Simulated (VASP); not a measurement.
# KSi2 (Pcc2) in VASP: single point with PBE

Aim: the single point of KSi2 with PBE.

Everything below comes from runs of VASP 6.6.1. Logs are shortened: lines on timing, memory, paths and dates and some standing lists are left out, and cuts for length are marked.

### Step 1. The cell of the first run

The typed cell holds 6 atoms: a = 4.370 Å, b = 5.192 Å, c = 9.237 Å, α = 90.00°, β = 90.00°, γ = 90.00°.

The cell was generated, and may not be a known phase.

### Step 2. Single point, PBE

INCAR reads:

```
SYSTEM = KSi2
PREC = Accurate
ENCUT = 520
EDIFF = 1E-6
ISMEAR = 0
SIGMA = 0.1
LREAL = .FALSE.
LASPH = .TRUE.
NELM = 100
ALGO = Normal
ISIF = 2
LWAVE = .FALSE.
LCHARG = .TRUE.
GGA = PE
LELF = .TRUE.
LVHAR = .TRUE.
NBANDS = 26
```

KPOINTS reads:

```
regular mesh
0
G
  4 4 4
  0 0 0
```

POSCAR reads:

```
KSi2
1.0
    4.3703779886      0.0000000000      0.0000000000
    0.0000000000      5.1922366804      0.0000000000
    0.0000000000      0.0000000000      9.2369596263
K Si
2 4
Direct
    0.5000000000      0.0000000000      0.7261807824
    0.5000000000      0.0000000000      0.2261807824
    0.2504894524      0.4413457185      0.9763176834
    0.7495105476      0.5586542815      0.9763176834
    0.2504894524      0.5586542815      0.4763176834
    0.7495105476      0.4413457185      0.4763176834
```

Potentials or basis: VASP PAW PBE potentials, release 64 (K_sv, Si).

Command:

```
> cat potpaw_PBE.64/K_sv/POTCAR potpaw_PBE.64/Si/POTCAR > POTCAR
> mpirun -np 1 vasp_std > vasp.out
```

OUTCAR:

```text
SYSTEM = KSi2
   PREC = Accurate
   ENCUT = 520
   EDIFF = 1E-6
   ISMEAR = 0
   LREAL = .FALSE.
   LASPH = .TRUE.
   NELM = 100
   ISIF = 2
   GGA = PE

 ion  position               nearest neighbor table
   1  0.500  0.000  0.726-   5 3.43   6 3.43   3 3.43   4 3.43
   2  0.500  0.000  0.226-   3 3.43   4 3.43   5 3.43   6 3.43
   3  0.250  0.441  0.976-   4 2.26   4 2.27   2 3.43   1 3.43
   4  0.750  0.559  0.976-   3 2.26   3 2.27   2 3.43   1 3.43
   5  0.250  0.559  0.476-   6 2.26   6 2.27   1 3.43   2 3.43
   6  0.750  0.441  0.476-   5 2.26   5 2.27   1 3.43   2 3.43

  LATTYP: Found a simple orthorhombic cell.
 ALAT       =     4.3703779886
 B/A-ratio  =     1.1880520847
 C/A-ratio  =     2.1135379252

  Lattice vectors:

 A1 = (   4.3703779886,   0.0000000000,   0.0000000000)
 A2 = (   0.0000000000,   5.1922366804,   0.0000000000)
 A3 = (   0.0000000000,   0.0000000000,   9.2369596263)

Analysis of symmetry for initial positions (statically):
=====================================================================
 Subroutine PRICEL returns:
 Original cell was already a primitive cell.

 Routine SETGRP: Setting up the symmetry group for a
 simple orthorhombic supercell.

 Subroutine GETGRP returns: Found  4 space group operations
 (whereof  2 operations were pure point group operations)
 out of a pool of  8 trial point group operations.

The static configuration has the point symmetry C_2 .
 The point group associated with its full space group is C_2v.

Analysis of symmetry for dynamics (positions and initial velocities):
=====================================================================
 Subroutine PRICEL returns:
 Original cell was already a primitive cell.

 Routine SETGRP: Setting up the symmetry group for a
 simple orthorhombic supercell.

 Subroutine GETGRP returns: Found  4 space group operations
 (whereof  2 operations were pure point group operations)
 out of a pool of  8 trial point group operations.

The dynamic configuration has the point symmetry C_2 .
 The point group associated with its full space group is C_2v.

 Subroutine INISYM returns: Found  4 space group operations
 (whereof  2 operations are pure point group operations),
 and found     1 'primitive' translations

----------------------------------------------------------------------------------------

                                     Primitive cell

  volume of cell :     209.6054

  direct lattice vectors                    reciprocal lattice vectors
     4.370377989  0.000000000  0.000000000     0.228813160  0.000000000  0.000000000
     0.000000000  5.192236680  0.000000000     0.000000000  0.192595227  0.000000000
     0.000000000  0.000000000  9.236959626     0.000000000  0.000000000  0.108260731

  length of vectors
     4.370377989  5.192236680  9.236959626     0.228813160  0.192595227  0.108260731

  position of ions in fractional coordinates (direct lattice)
     0.500000000  0.000000000  0.726180782
     0.500000000  0.000000000  0.226180782
     0.250489452  0.441345719  0.976317683
     0.749510548  0.558654281  0.976317683
     0.250489452  0.558654281  0.476317683
     0.749510548  0.441345719  0.476317683

  ion indices of the primitive-cell ions
   primitive index   ion index
                 1           1
                 2           2
                 3           3
                 4           4
                 5           5
                 6           6

----------------------------------------------------------------------------------------

 KPOINTS: regular mesh

Automatic generation of k-mesh.
 Grid dimensions read from file:
 generate k-points for:    4    4    4

 Generating k-lattice:

  Cartesian coordinates                     Fractional coordinates (reciprocal lattice)
     0.057203290  0.000000000  0.000000000     0.250000000  0.000000000  0.000000000
     0.000000000  0.048148807  0.000000000     0.000000000  0.250000000  0.000000000
     0.000000000  0.000000000  0.027065183     0.000000000  0.000000000  0.250000000

  Length of vectors
     0.057203290  0.048148807  0.027065183

  Shift w.r.t. Gamma in fractional coordinates (k-lattice)
     0.000000000  0.000000000  0.000000000

 Subroutine IBZKPT returns following result:
 ===========================================

 Found     27 irreducible k-points:

 Following reciprocal coordinates:
            Coordinates               Weight
  0.000000  0.000000  0.000000      1.000000
  0.250000  0.000000  0.000000      2.000000
  0.500000  0.000000  0.000000      1.000000
  0.000000  0.250000  0.000000      2.000000
  0.250000  0.250000  0.000000      4.000000
  0.500000  0.250000  0.000000      2.000000
[... 16 lines left out ...]
  0.250000  0.250000  0.500000      4.000000
  0.500000  0.250000  0.500000      2.000000
 [... further k-points ...]
   k-points           NKPTS =     27   k-points in BZ     NKDIM =     27   number of bands    NBANDS=     26
   number of dos      NEDOS =    301   number of ions     NIONS =      6
   total plane-waves  NPLWV = 100800
   dimension x,y,z NGX =    36 NGY =   40 NGZ =   70
   dimension x,y,z NGXF=    72 NGYF=   80 NGZF=  140
   ions per type =               2   4
   NGX,Y,Z   is equivalent  to a cutoff of  13.69, 12.81, 12.60 a.u.
   NGXF,Y,Z  is equivalent  to a cutoff of  27.39, 25.61, 25.20 a.u.
 SYSTEM =  KSi2
   PREC   = accura    normal or accurate (medium, high low for compatibility)
   ISTART =      0    job   : 0-new  1-cont  2-samecut
   ICHARG =      2    charge: 1-file 2-atom 10-const
   ISPIN  =      1    spin polarized calculation?
   LNONCOLLINEAR =      F non collinear calculations
   LSORBIT =      F    spin-orbit coupling
   LASPH  =      T    aspherical Exc in radial PAW
   ENCUT  =  520.0 eV  38.22 Ry    6.18 a.u.   8.13  9.65 17.17*2*pi/ulx,y,z
   NELM   =    100;   NELMIN=  2; NELMDL= -5     # of ELM steps
   EDIFF  = 0.1E-05   stopping-criterion for ELM
   LREAL  =      F    real-space projection
   EDIFFG = 0.1E-04   stopping-criterion for IOM
   NSW    =      0    number of steps for IOM
   IBRION =     -1    ionic relax: 0-MD 1-quasi-New 2-CG
   NFREE  =      0    steps in history (QN), initial steepest desc. (CG)
   ISIF   =      2    stress and relaxation
   ISYM   =      2    0-nonsym 1-usesym 2-fastsym
   POTIM  = 0.5000    time-step for ionic-motion
   TEBEG  =    0.0;   TEEND  =   0.0 temperature during run
   PSTRESS=    0.0 pullay stress
   NELECT =      34.0000    total number of electrons
   NUPDOWN=      -1.0000    fix difference up-down
   EMIN   =  10.00;   EMAX   =-10.00  energy-range for DOS
   EFERMI =   0.00;   METHOD = LEGACY
   ISMEAR =     0;   SIGMA  =   0.10  broadening in eV -4-tet -1-fermi 0-gaus
   EFERMI_NEDOS =   21; number of points for ismear=-14 and -15
   IALGO  =     38    algorithm
   IMIX   =      4    mixing-type and parameters
     AMIX     =   0.40;   BMIX     =  1.00
     AMIX_MAG =   1.60;   BMIX_MAG =  1.00
  volume/ion in A,a.u.               =      34.93       235.75
  Fermi-wavevector in a.u.,A,eV,Ry     =   0.892826  1.687197 10.845731  0.797139
  Thomas-Fermi vector in A             =   2.014825
   LORBIT       =      0    0 simple, 1 ext, 2 COOP (PROOUT), +10 PAW based schemes
   GGA     = PE    functional components
   LHFCALC =     F    Hartree Fock is set to
   AEXX    =    0.0000 exact exchange contribution
   IVDW    =     0    specifies the selected vdW correction
   LEPSILON=     F    determine dielectric tensor
   LRPA    =     F    only Hartree local field effects (RPA)
 non-spin polarized calculation
 Gauss-broadening in eV      SIGMA  =   0.10
  energy-cutoff  :      520.00
  volume of cell :      209.61
 maximum number of plane-waves:      5688
 NGX is ok and might be reduce to    36

 number of electron      34.0000002 magnetization

 Free energy of the ion-electron system (eV)
  ---------------------------------------------------
  ext. energy  EPLUGINS =         0.00000000
  ---------------------------------------------------
  free energy    TOTEN  =       -20.79522003 eV

  energy without entropy =      -20.77935139  energy(sigma->0) =      -20.78728571

 E-fermi :   1.1959     XC(G=0):  -7.3631

 val. band max:        1.1896588031   @ k =   0.5000   0.5000   0.5000
 cond. band min:       1.2136320255   @ k =   0.5000   0.5000   0.5000
 fundamental gap:      0.0239732224
 Fermi energy:         1.1958766049

 k-point     1 :       0.0000    0.0000    0.0000
  band No.  band energies     occupation
      1     -29.2604      2.00000
      2     -29.2586      2.00000
      3     -12.7988      2.00000
      4     -12.7787      2.00000
      5     -12.7740      2.00000
      6     -12.7319      2.00000
[... 18 lines left out ...]
     25       6.1445      0.00000
     26       6.4965      0.00000

 k-point     2 :       0.2500    0.0000    0.0000
  band No.  band energies     occupation
      1     -29.2587      2.00000
      2     -29.2569      2.00000
      3     -12.8164      2.00000
      4     -12.8094      2.00000
      5     -12.7912      2.00000
      6     -12.7282      2.00000
[... 18 lines left out ...]
     25       4.9830      0.00000
     26       6.2117      0.00000

 k-point     3 :       0.5000    0.0000    0.0000
  band No.  band energies     occupation
      1     -29.2570      2.00000
      2     -29.2552      2.00000
      3     -12.8534      2.00000
      4     -12.8445      2.00000
      5     -12.7837      2.00000
      6     -12.7245      2.00000
[... 18 lines left out ...]
     25       5.9033      0.00000
     26       6.0324      0.00000

 k-point     4 :       0.0000    0.2500    0.0000
  band No.  band energies     occupation
      1     -29.2602      2.00000
      2     -29.2584      2.00000
      3     -12.7918      2.00000
      4     -12.7780      2.00000
      5     -12.7734      2.00000
      6     -12.7410      2.00000
[... 18 lines left out ...]
     25       5.8405      0.00000
     26       6.2328      0.00000

 k-point     5 :       0.2500    0.2500    0.0000
  band No.  band energies     occupation
      1     -29.2585      2.00000
      2     -29.2567      2.00000
      3     -12.8150      2.00000
      4     -12.8086      2.00000
      5     -12.7854      2.00000
      6     -12.7349      2.00000
[... 18 lines left out ...]
     25       5.2000      0.00000
     26       5.6795      0.00000

 k-point     6 :       0.5000    0.2500    0.0000
  band No.  band energies     occupation
      1     -29.2568      2.00000
      2     -29.2550      2.00000
      3     -12.8514      2.00000
      4     -12.8434      2.00000
      5     -12.7790      2.00000
      6     -12.7288      2.00000
[... 427 lines left out ...]
 k-point    21 :       0.5000    0.0000    0.5000
  band No.  band energies     occupation
      1     -29.2561      2.00000
      2     -29.2561      2.00000
      3     -12.8490      2.00000
      4     -12.8490      2.00000
      5     -12.7543      2.00000
      6     -12.7543      2.00000
[... 18 lines left out ...]
     25       6.6324      0.00000
     26       6.6324      0.00000

 k-point    22 :       0.0000    0.2500    0.5000
  band No.  band energies     occupation
      1     -29.2593      2.00000
      2     -29.2593      2.00000
      3     -12.7757      2.00000
      4     -12.7757      2.00000
      5     -12.7618      2.00000
      6     -12.7618      2.00000
[... 18 lines left out ...]
     25       6.2094      0.00000
     26       6.2094      0.00000

 k-point    23 :       0.2500    0.2500    0.5000
  band No.  band energies     occupation
      1     -29.2576      2.00000
      2     -29.2576      2.00000
      3     -12.8119      2.00000
      4     -12.8117      2.00000
      5     -12.7567      2.00000
      6     -12.7565      2.00000
[... 18 lines left out ...]
     25       5.7123      0.00000
     26       5.9668      0.00000

 k-point    24 :       0.5000    0.2500    0.5000
  band No.  band energies     occupation
      1     -29.2559      2.00000
      2     -29.2559      2.00000
      3     -12.8474      2.00000
      4     -12.8474      2.00000
      5     -12.7515      2.00000
      6     -12.7515      2.00000
[... 18 lines left out ...]
     25       6.3215      0.00000
     26       6.3215      0.00000

 [... further k-points ...]

------------------------ aborting loop because EDIFF is reached ----------------------------------------

  FORCE on cell =-STRESS in cart. coord.  units (eV):
  Direction    XX          YY          ZZ          XY          YZ          ZX
  --------------------------------------------------------------------------------------
  -------------------------------------------------------------------------------------
  Total       -0.0769583      0.0119942      0.0472348      0.0000000      0.0000000      0.0000000
  in kB       -0.5882519      0.0916807      0.3610522      0.0000000      0.0000000      0.0000000
  external PRESSURE =      -0.0451730 kB  Pullay stress =       0.0000000 kB

 VOLUME and BASIS-vectors are now :
 -----------------------------------------------------------------------------
  energy-cutoff  :      520.00
  volume of cell :      209.61
      direct lattice vectors                 reciprocal lattice vectors
     4.370377989  0.000000000  0.000000000     0.228813160  0.000000000  0.000000000
     0.000000000  5.192236680  0.000000000     0.000000000  0.192595227  0.000000000
     0.000000000  0.000000000  9.236959626     0.000000000  0.000000000  0.108260731

 POSITION                                       TOTAL-FORCE (eV/Angst)
 -----------------------------------------------------------------------------------
      2.18519      0.00000      6.70770         0.000000      0.000000      0.001568
      2.18519      0.00000      2.08922         0.000000      0.000000      0.001568
      1.09473      2.29157      9.01821        -0.004650      0.001852     -0.000784
      3.27564      2.90067      9.01821         0.004650     -0.001852     -0.000784
      1.09473      2.90067      4.39973        -0.004650     -0.001852     -0.000784
      3.27564      2.29157      4.39973         0.004650      0.001852     -0.000784
 -----------------------------------------------------------------------------------
    total drift:                                0.000000      0.000000     -0.000284

  FREE ENERGIE OF THE ION-ELECTRON SYSTEM (eV)
  ---------------------------------------------------
  free  energy   TOTEN  =       -20.7952200347 eV

  energy  without entropy=      -20.7793513884  energy(sigma->0) =      -20.78728571
```

Wall time 5 min (1 thread of Intel Xeon 8259CL, shared host); peak memory 0.36 GiB.

Results:

- Free energy: -20.7952 eV
- Pressure: 0.0 GPa
- Largest force: 0.005 eV/Å
- Band gap on the k mesh: zero (bands 17 and 18 overlap by 1.68 eV)

Forces on the atoms (eV/Å):
```
K    0.000  0.000  0.002
K    0.000  0.000  0.002
Si  -0.005  0.002 -0.001
Si   0.005 -0.002 -0.001
Si  -0.005 -0.002 -0.001
Si   0.005  0.002 -0.001
```

Stress tensor (GPa, compression positive):
```
-0.06  0.00  0.00
 0.00  0.01  0.00
 0.00  0.00  0.04
```

The gap in the log of VASP goes by the Fermi energy; the results here count the filled bands.